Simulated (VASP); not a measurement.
The system is B3O7.

```
B O
1.0
     4.12700    0.00000    0.00000
    -2.06350    3.57408    0.00000
     0.00000    0.00000    6.50572
B O
3 7
Cartesian
  2.0635 1.1914 4.7164
  2.0635 1.1914 1.7893
  0.0000 0.0000 0.0000
  2.0635 1.1914 3.2529
  1.0317 0.5957 5.6111
  3.0952 0.5957 5.6111
  2.0635 2.3827 5.6111
  1.0317 0.5957 0.8947
  3.0952 0.5957 0.8947
  2.0635 2.3827 0.8947
```

The cell was generated, and may not be a known phase.

- Program: VASP 6.6.1
- Task: relaxation of cell and atoms
- Functional: PBE
- Potentials or basis: VASP PAW PBE potentials, release 64 (B, O)
- Cutoff: 600 eV
- k mesh: 6 × 6 × 4
- Occupations: gaussian, width 0.1 eV
- Spin: no spin polarisation

At the start: pressure 29.0 GPa; volume 9.60 Å³/atom.

**Question.** Where does the relaxation end?

**Answer.** Over 21 steps the energy falls by 597.4 meV/atom and the volume is 11.05 Å³/atom (+15.2 %); space group P-6m2 (No. 187, to 0.1 Å) before and after.

Step by step:
```tsv
step	energy change (eV)	largest force (eV/Å)	pressure (GPa)	volume (Å³)
1	0.0000	5.2382	29.01	95.96
2	-3.2925	3.4861	-9.24	121.74
3	-3.9206	2.6302	-3.26	112.21
4	-4.7831	2.6811	-7.78	113.81
5	-4.8967	1.4859	-7.87	113.44
6	-5.2893	1.4200	2.47	106.03
7	-5.2894	1.4219	2.67	105.90
8	-5.4395	0.6629	1.46	106.78
9	-5.4488	0.8426	1.20	107.08
10	-5.5459	0.8174	0.28	107.69
11	-5.6795	1.4775	-2.17	109.44
12	-5.7831	1.0928	-1.19	108.85
13	-5.8724	0.4871	1.77	107.53
14	-5.9084	0.3528	1.53	108.12
15	-5.9258	0.4186	1.35	108.71
16	-5.9192	0.8190	1.09	109.89
17	-5.9294	0.4681	1.27	109.11
18	-5.9612	0.2953	-0.02	110.12
19	-5.9706	0.0889	-0.96	111.01
20	-5.9708	0.1154	-0.86	110.89
21	-5.9736	0.0288	-0.23	110.51
```

Final structure:
```yaml
crystal:
  lattice:
    - [4.81208, 0.00000, 0.00000]
    - [-2.40604, 4.16739, 0.00000]
    - [0.00000, 0.00000, 5.51054]
  atoms:
    - { symbol: B, position: [0.66667, 0.33333, 0.75241] }
    - { symbol: B, position: [0.66667, 0.33333, 0.24759] }
    - { symbol: B, position: [0.00000, 0.00000, 0.00000] }
    - { symbol: O, position: [0.66667, 0.33333, 0.50000] }
    - { symbol: O, position: [0.33153, 0.16577, 0.84207] }
    - { symbol: O, position: [0.83423, 0.16577, 0.84207] }
    - { symbol: O, position: [0.83423, 0.66847, 0.84207] }
    - { symbol: O, position: [0.33153, 0.16577, 0.15793] }
    - { symbol: O, position: [0.83423, 0.16577, 0.15793] }
    - { symbol: O, position: [0.83423, 0.66847, 0.15793] }
```

Caveat: the volume moved by over 15 % at a fixed basis, so the end points are rough; an odd number of electrons without spin polarisation forces a metal; a magnetic or distorted state may lie lower.

Time and hardware: the PBE cell relaxation behind this (10 atoms in its input) took 11 min of wall time on one MPI rank of AMD EPYC 9R45 (Zen 5). The command was `mpirun -np 1 vasp_std > vasp.out`. The host was shared with other jobs.
